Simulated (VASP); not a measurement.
# WC (P-6m2) in VASP: single point with PBE

Aim: the single point of WC with PBE.

All numbers are computed with VASP 6.6.1; they aren't measurements. Logs are shortened: lines on timing, memory, paths and dates and some standing lists are left out, and cuts for length are marked.

### Step 1. The cell of the first run

The structure is hexagonal, space group P-6m2 (No. 187). The conventional cell has a = 2.923 Å, b = 2.923 Å, c = 2.846 Å, α = 90.00°, β = 90.00°, γ = 120.00°. Within 3.0 Å of W (site symmetry -6m2) lie 6 C at 2.21 Å and 8 W at 2.85 to 2.92 Å. C (site symmetry -6m2) has 6 W at 2.21 Å and 8 C at 2.85 to 2.92 Å within 3.0 Å.

### Step 2. Single point, PBE

Input file INCAR:

```
PREC = Accurate
ENCUT = 600
EDIFF = 1E-6
ISMEAR = 0
SIGMA = 0.1
LREAL = F
LASPH = T
NELM = 120
ALGO = Normal
ISIF = 2
LWAVE = F
LCHARG = F
GGA = PE
NBANDS = 16
GGA_COMPAT = F
```

Input file KPOINTS:

```
Automatic mesh
0
Gamma
  9 9 8
```

Input file POSCAR:

```
WC
1.0
    2.9226611765      0.0000000000      0.0000000000
   -1.4613305883      2.5310988255      0.0000000000
    0.0000000000      0.0000000000      2.8463861610
W C
1 1
Direct
    0.0000000000      0.0000000000      0.0000000000
    0.3333333333      0.6666666667      0.5000000000
```

Potentials or basis: VASP PAW PBE potentials, release 64 (W_sv, C).

Started as:

```sh
$ cat potpaw_PBE.64/W_sv/POTCAR potpaw_PBE.64/C/POTCAR > POTCAR
$ mpirun -np 1 vasp_std > vasp.out
```

OUTCAR:

```text
PREC = Accurate
   ENCUT = 600
   EDIFF = 1E-6
   ISMEAR = 0
   LREAL = F
   LASPH = T
   NELM = 120
   ISIF = 2
   GGA = PE

 ion  position               nearest neighbor table
   1  0.000  0.000  0.000-   2 2.21   2 2.21   2 2.21   2 2.21   2 2.21   2 2.21
   2  0.333  0.667  0.500-   1 2.21   1 2.21   1 2.21   1 2.21   1 2.21   1 2.21

  LATTYP: Found a hexagonal cell.
 ALAT       =     2.9226611765
 C/A-ratio  =     0.9739022039

  Lattice vectors:

 A1 = (   2.9226611765,   0.0000000000,   0.0000000000)
 A2 = (  -1.4613305883,   2.5310988255,   0.0000000000)
 A3 = (   0.0000000000,   0.0000000000,   2.8463861610)

Analysis of symmetry for initial positions (statically):
=====================================================================
 Subroutine PRICEL returns:
 Original cell was already a primitive cell.

 Routine SETGRP: Setting up the symmetry group for a
 hexagonal supercell.

 Subroutine GETGRP returns: Found 12 space group operations
 (whereof 12 operations were pure point group operations)
 out of a pool of 24 trial point group operations.

The static configuration has the point symmetry D_3h.

Analysis of symmetry for dynamics (positions and initial velocities):
=====================================================================
 Subroutine PRICEL returns:
 Original cell was already a primitive cell.

 Routine SETGRP: Setting up the symmetry group for a
 hexagonal supercell.

 Subroutine GETGRP returns: Found 12 space group operations
 (whereof 12 operations were pure point group operations)
 out of a pool of 24 trial point group operations.

The dynamic configuration has the point symmetry D_3h.

 Subroutine INISYM returns: Found 12 space group operations
 (whereof 12 operations are pure point group operations),
 and found     1 'primitive' translations

----------------------------------------------------------------------------------------

                                     Primitive cell

  volume of cell :      21.0563

  direct lattice vectors                    reciprocal lattice vectors
     2.922661177  0.000000000  0.000000000     0.342153927  0.197542662  0.000000000
    -1.461330588  2.531098825  0.000000000     0.000000000  0.395085324  0.000000000
     0.000000000  0.000000000  2.846386161     0.000000000  0.000000000  0.351322675

  length of vectors
     2.922661177  2.922661177  2.846386161     0.395085324  0.395085324  0.351322675

  position of ions in fractional coordinates (direct lattice)
     0.000000000  0.000000000  0.000000000
     0.333333333  0.666666667  0.500000000

  ion indices of the primitive-cell ions
   primitive index   ion index
                 1           1
                 2           2

----------------------------------------------------------------------------------------

 KPOINTS: Automatic mesh

Automatic generation of k-mesh.
 Grid dimensions read from file:
 generate k-points for:    9    9    8

 Generating k-lattice:

  Cartesian coordinates                     Fractional coordinates (reciprocal lattice)
     0.038017103  0.021949185  0.000000000     0.111111111  0.000000000  0.000000000
     0.000000000  0.043898369  0.000000000     0.000000000  0.111111111  0.000000000
     0.000000000  0.000000000  0.043915334     0.000000000  0.000000000  0.125000000

  Length of vectors
     0.043898369  0.043898369  0.043915334

  Shift w.r.t. Gamma in fractional coordinates (k-lattice)
     0.000000000  0.000000000  0.000000000

 Subroutine IBZKPT returns following result:
 ===========================================

 Found     60 irreducible k-points:

 Following reciprocal coordinates:
            Coordinates               Weight
  0.000000  0.000000  0.000000      1.000000
  0.111111  0.000000  0.000000      6.000000
  0.222222  0.000000  0.000000      6.000000
  0.333333  0.000000  0.000000      6.000000
  0.444444  0.000000  0.000000      6.000000
  0.111111  0.111111  0.000000      6.000000
[... 16 lines left out ...]
  0.333333  0.222222  0.125000     24.000000
  0.333333  0.333333  0.125000      4.000000
 [... further k-points ...]
   k-points           NKPTS =     60   k-points in BZ     NKDIM =     60   number of bands    NBANDS=     16
   number of dos      NEDOS =    301   number of ions     NIONS =      2
   total plane-waves  NPLWV =  13824
   dimension x,y,z NGX =    24 NGY =   24 NGZ =   24
   dimension x,y,z NGXF=    48 NGYF=   48 NGZF=   48
   ions per type =               1   1
   NGX,Y,Z   is equivalent  to a cutoff of  13.65, 13.65, 14.02 a.u.
   NGXF,Y,Z  is equivalent  to a cutoff of  27.30, 27.30, 28.03 a.u.
 SYSTEM =  unknown system
   PREC   = accura    normal or accurate (medium, high low for compatibility)
   ISTART =      0    job   : 0-new  1-cont  2-samecut
   ICHARG =      2    charge: 1-file 2-atom 10-const
   ISPIN  =      1    spin polarized calculation?
   LNONCOLLINEAR =      F non collinear calculations
   LSORBIT =      F    spin-orbit coupling
   LASPH  =      T    aspherical Exc in radial PAW
   ENCUT  =  600.0 eV  44.10 Ry    6.64 a.u.   5.84  5.84  5.68*2*pi/ulx,y,z
   NELM   =    120;   NELMIN=  2; NELMDL= -5     # of ELM steps
   EDIFF  = 0.1E-05   stopping-criterion for ELM
   LREAL  =      F    real-space projection
   EDIFFG = 0.1E-04   stopping-criterion for IOM
   NSW    =      0    number of steps for IOM
   IBRION =     -1    ionic relax: 0-MD 1-quasi-New 2-CG
   NFREE  =      0    steps in history (QN), initial steepest desc. (CG)
   ISIF   =      2    stress and relaxation
   ISYM   =      2    0-nonsym 1-usesym 2-fastsym
   POTIM  = 0.5000    time-step for ionic-motion
   TEBEG  =    0.0;   TEEND  =   0.0 temperature during run
   PSTRESS=    0.0 pullay stress
   NELECT =      18.0000    total number of electrons
   NUPDOWN=      -1.0000    fix difference up-down
   EMIN   =  10.00;   EMAX   =-10.00  energy-range for DOS
   EFERMI =   0.00;   METHOD = LEGACY
   ISMEAR =     0;   SIGMA  =   0.10  broadening in eV -4-tet -1-fermi 0-gaus
   EFERMI_NEDOS =   21; number of points for ismear=-14 and -15
   IALGO  =     38    algorithm
   IMIX   =      4    mixing-type and parameters
     AMIX     =   0.40;   BMIX     =  1.00
     AMIX_MAG =   1.60;   BMIX_MAG =  1.00
  volume/ion in A,a.u.               =      10.53        71.05
  Fermi-wavevector in a.u.,A,eV,Ry     =   1.553717  2.936099 32.844953  2.414036
  Thomas-Fermi vector in A             =   2.657907
   LORBIT       =      0    0 simple, 1 ext, 2 COOP (PROOUT), +10 PAW based schemes
   GGA     = PE    functional components
   LHFCALC =     F    Hartree Fock is set to
   AEXX    =    0.0000 exact exchange contribution
   IVDW    =     0    specifies the selected vdW correction
   LEPSILON=     F    determine dielectric tensor
   LRPA    =     F    only Hartree local field effects (RPA)
 non-spin polarized calculation
 Gauss-broadening in eV      SIGMA  =   0.10
  energy-cutoff  :      600.00
  volume of cell :       21.06
 maximum number of plane-waves:       720
 NGX is ok and might be reduce to    24

 number of electron      18.0000000 magnetization

 Free energy of the ion-electron system (eV)
  ---------------------------------------------------
  ext. energy  EPLUGINS =         0.00000000
  ---------------------------------------------------
  free energy    TOTEN  =       -22.45076637 eV

  energy without entropy =      -22.44832069  energy(sigma->0) =      -22.44954353

 E-fermi :  10.8564     XC(G=0): -13.7189

 val. band max:       10.7941879142   @ k =   0.1111   0.0000   0.3750
 cond. band min:      10.8582873924   @ k =   0.4444   0.0000   0.5000
 fundamental gap:      0.0640994781
 Fermi energy:        10.8564172006

 k-point     1 :       0.0000    0.0000    0.0000
  band No.  band energies     occupation
      1     -63.1548      2.00000
      2     -27.1403      2.00000
      3     -27.0377      2.00000
      4     -27.0377      2.00000
      5      -3.4745      2.00000
      6       6.6445      2.00000
[... 8 lines left out ...]
     15      25.0856      0.00000
     16      27.4554      0.00000

 k-point     2 :       0.1111    0.0000    0.0000
  band No.  band energies     occupation
      1     -63.1485      2.00000
      2     -27.1319      2.00000
      3     -27.1283      2.00000
      4     -27.0591      2.00000
      5      -3.1614      2.00000
      6       6.6356      2.00000
[... 8 lines left out ...]
     15      24.6018      0.00000
     16      28.1117      0.00000

 k-point     3 :       0.2222    0.0000    0.0000
  band No.  band energies     occupation
      1     -63.1326      2.00000
      2     -27.3647      2.00000
      3     -27.1129      2.00000
      4     -27.0976      2.00000
      5      -2.3164      2.00000
      6       5.7039      2.00000
[... 8 lines left out ...]
     15      24.5865      0.00000
     16      29.0858      0.00000

 k-point     4 :       0.3333    0.0000    0.0000
  band No.  band energies     occupation
      1     -63.1145      2.00000
      2     -27.6202      2.00000
      3     -27.1734      2.00000
      4     -27.0624      2.00000
      5      -1.2101      2.00000
      6       4.6597      2.00000
[... 8 lines left out ...]
     15      25.6294      0.00000
     16      27.3899      0.00000
[... 324 lines left out ...]
 k-point    22 :       0.2222    0.2222    0.1250
  band No.  band energies     occupation
      1     -63.1009      2.00000
      2     -27.6185      2.00000
      3     -27.2919      2.00000
      4     -27.1477      2.00000
      5      -0.4700      2.00000
      6       4.7951      2.00000
[... 8 lines left out ...]
     15      25.0650      0.00000
     16      27.2453      0.00000

 k-point    23 :       0.3333    0.2222    0.1250
  band No.  band energies     occupation
      1     -63.0918      2.00000
      2     -27.6752      2.00000
      3     -27.3914      2.00000
      4     -27.1286      2.00000
      5       0.2126      2.00000
      6       4.5402      2.00000
[... 8 lines left out ...]
     15      24.7680      0.00000
     16      27.6021      0.00000

 k-point    24 :       0.3333    0.3333    0.1250
  band No.  band energies     occupation
      1     -63.0887      2.00000
      2     -27.5866      2.00000
      3     -27.5366      2.00000
      4     -27.1220      2.00000
      5       0.4767      2.00000
      6       4.9453      2.00000
[... 8 lines left out ...]
     15      25.6891      0.00000
     16      26.4750      0.00000

 [... further k-points ...]

------------------------ aborting loop because EDIFF is reached ----------------------------------------

  FORCE on cell =-STRESS in cart. coord.  units (eV):
  Direction    XX          YY          ZZ          XY          YZ          ZX
  --------------------------------------------------------------------------------------
  -------------------------------------------------------------------------------------
  Total        0.1153142      0.1153142      0.1469574     -0.0000000      0.0000000      0.0000000
  in kB        8.7742876      8.7742876     11.1820281     -0.0000000      0.0000000      0.0000000
  external PRESSURE =       9.5768678 kB  Pullay stress =       0.0000000 kB

 VOLUME and BASIS-vectors are now :
 -----------------------------------------------------------------------------
  energy-cutoff  :      600.00
  volume of cell :       21.06
      direct lattice vectors                 reciprocal lattice vectors
     2.922661177  0.000000000  0.000000000     0.342153927  0.197542662  0.000000000
    -1.461330588  2.531098825  0.000000000     0.000000000  0.395085324  0.000000000
     0.000000000  0.000000000  2.846386161     0.000000000  0.000000000  0.351322675

 POSITION                                       TOTAL-FORCE (eV/Angst)
 -----------------------------------------------------------------------------------
      0.00000      0.00000      0.00000        -0.000000      0.000000      0.000000
     -0.00000      1.68740      1.42319         0.000000     -0.000000      0.000000
 -----------------------------------------------------------------------------------
    total drift:                               -0.000000      0.000000     -0.000000

  FREE ENERGIE OF THE ION-ELECTRON SYSTEM (eV)
  ---------------------------------------------------
  free  energy   TOTEN  =       -22.4507663658 eV

  energy  without entropy=      -22.4483206877  energy(sigma->0) =      -22.44954353
```

Run time: 14 s. Hardware: 1 thread of Intel Xeon 8481C, shared host; peak memory 0.16 GiB.

What came out:

| Property | Result |
| --- | --- |
| Free energy | -22.4508 eV |
| Pressure | 1.0 GPa |
| Band gap on the k mesh | zero (bands 9 and 10 overlap by 1.19 eV) |

Caveat: spin-orbit coupling is left out, which moves the levels of the heavy elements.

The gap in the log of VASP goes by the Fermi energy; the results here count the filled bands.